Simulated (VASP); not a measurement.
Wanted: the native input for a VASP 6.6.1 run.

```
Task                   : single point
Functional             : LDA
Potentials or basis    : VASP PAW LDA potentials, release 64 (Al, O)
Cutoff                 : 600 eV
k mesh                 : 12 × 12 × 12
Occupations            : gaussian, width 0.05 eV
Spin                   : no spin polarisation
Dipole correction      : no
Further INCAR settings : ALGO = Normal; EDIFF = 1e-06; NBANDS = 20
```

The structure of Al2O3 lies in POSCAR:

```
Al2O3
1.0
    1.3751631253      0.7939508006      6.8689543705
   -1.3751631253      0.7939508006      6.8689543705
    0.0000000000     -1.5879016011      6.8689543705
Al O
2 3
Direct
    0.8070612800      0.8070612800      0.8070612800
    0.3067396100      0.3067396100      0.3067396100
    0.9718274100      0.9718274100      0.9718274100
    0.4178758700      0.4178758700      0.4178758700
    0.1934948100      0.1934948100      0.1934948100
```

This cell differs from its parent crystal: ratio of the length along z to the lengths across it x 1.3, volume and fractional coordinates fixed.

The input as run:

INCAR

```
SYSTEM = Al2O3
  PREC = Accurate
  ENCUT = 600
  EDIFF = 1E-6
  ISMEAR = 0
  SIGMA = 0.05
  LREAL = .FALSE.
  LASPH = .TRUE.
  NELM = 120
  ALGO = Normal
  ISIF = 2
  LWAVE = .FALSE.
  LCHARG = .FALSE.
  NBANDS = 20
  GGA_COMPAT = .FALSE.
```

KPOINTS

```
Automatic mesh
0
G
  12 12 12
  0 0 0
```

Potentials or basis: VASP PAW LDA potentials, release 64 (Al, O).

Command:

```bash
$ cat potpaw_LDA.64/Al/POTCAR potpaw_LDA.64/O/POTCAR > POTCAR
$ mpirun -np 1 vasp_std > vasp.out
```

It gave:

```yaml
Pressure: 19.3 GPa
Largest_force: 0.856 eV/Å
Band_gap_on_the_k_mesh: 2.93 eV
```

Caveat: the cell stands under pressure.

Run time: 34 min on 1 thread of AMD EPYC 7R43 64-Core Processor (Zen 3), with other jobs on the host, peak memory 0.4 GiB.
